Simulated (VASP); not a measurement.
LuGaP2: single point with PBE

The system is LuGaP2.

```xyz
16
Lattice="7.5395 0.0000 0.0000 0.0000 7.5395 0.0000 0.0000 0.0000 5.5387" Properties=species:S:1:pos:R:3 pbc="T T T"
Ga    0.1018   -0.0583    0.2883
Ga    0.0271    3.7153   -0.2368
Ga    3.7912   -0.1720   -0.0498
Ga    3.8721    3.9633    0.0471
P    -0.0526   -0.0933    2.6130
P     1.6552    1.9066    0.1333
P     0.0143    3.7541    2.8282
P     1.8392    5.7280   -0.0614
P     3.7805   -0.0756    2.5493
P     5.6586    1.8138   -0.0976
P     3.7219    3.7172    2.6507
P     5.5432    5.6922   -0.0336
Lu    1.7925    1.8675    2.8931
Lu    1.8706    5.7395    2.6663
Lu    5.5981    1.8234    2.7348
Lu    5.6772    5.7242    2.7747
```

```
Program                : VASP 6.6.1
Task                   : single point
Functional             : PBE
Potentials or basis    : VASP PAW PBE potentials, release 64 (Ga_d, P, Lu)
Cutoff                 : 520 eV
k mesh                 : 2 × 2 × 2
Occupations            : fermi-dirac, width 0.069 eV
Spin                   : no spin polarisation
Dipole correction      : no
Further INCAR settings : LREAL = Auto; ALGO = Normal; EDIFF = 1e-06; NBANDS = 110
```

```yaml
Pressure: 4.0 GPa
Largest_force: 1.599 eV/Å
Band_gap_on_the_k_mesh: zero (bands 96 and 97 overlap by 0.30 eV)
```

Forces in eV/Å, atoms in the order of the input:
```
Ga  -0.228  0.406 -0.589
Ga  -0.167 -0.071 -0.087
Ga  -0.083  0.450  0.056
Ga  -0.174 -0.515  0.090
P    0.368  0.992  0.803
P    0.167 -0.117 -0.385
P   -0.637  0.226 -0.226
P   -0.067 -0.147 -0.422
P   -0.547  0.947  0.170
P    0.023 -0.059  0.397
P    0.048  0.041  0.016
P    0.777 -0.126  0.031
Lu   0.772 -0.144  0.222
Lu   0.097 -1.134  0.306
Lu   0.110  0.780 -0.312
Lu  -0.457 -1.531 -0.072
```

Stress tensor (GPa, compression positive):
```
 4.90  0.05 -0.26
 0.05  5.04 -0.13
-0.26 -0.13  1.96
```

Levels at points of the mesh, in eV from the Fermi level:
| k point | band 94 | band 95 | band 96 | band 97 | band 98 | band 99 |
| --- | --- | --- | --- | --- | --- | --- |
| (0.00, 0.00, 0.00) | -0.15 | 0.06 | 0.10 | 0.40 | 0.53 | 0.63 |
| (0.50, 0.00, 0.00) | -0.60 | -0.49 | -0.38 | -0.10 | 0.09 | 0.96 |
| (0.00, 0.50, 0.00) | -0.53 | -0.47 | -0.29 | -0.20 | -0.02 | 0.82 |
| (0.50, 0.50, 0.00) | -0.57 | -0.50 | -0.46 | 1.16 | 1.25 | 1.40 |
| (0.00, 0.00, 0.50) | -0.27 | -0.15 | -0.04 | 0.37 | 1.11 | 1.30 |
| (0.50, 0.00, 0.50) | -0.99 | -0.90 | -0.52 | 0.59 | 0.81 | 1.47 |
| (0.00, 0.50, 0.50) | -0.89 | -0.70 | -0.65 | 0.56 | 0.76 | 1.36 |
| (0.50, 0.50, 0.50) | -0.40 | -0.31 | -0.03 | 1.16 | 1.25 | 1.37 |

Run time: 5.6 min on 1 thread of AMD EPYC 9R45 96-Core Processor (Zen 5), with other jobs on the host, peak memory 0.43 GiB.

Caveat: the k points lie up to 0.57 Å⁻¹ apart; the atoms stand as in a frame of molecular dynamics; semilocal functionals underestimate gaps, and a narrow one can read as zero; spin-orbit coupling is left out, which moves the levels of the heavy elements; forces of over 1 eV/Å act on the atoms, so gaps and moduli don't describe the material at rest.
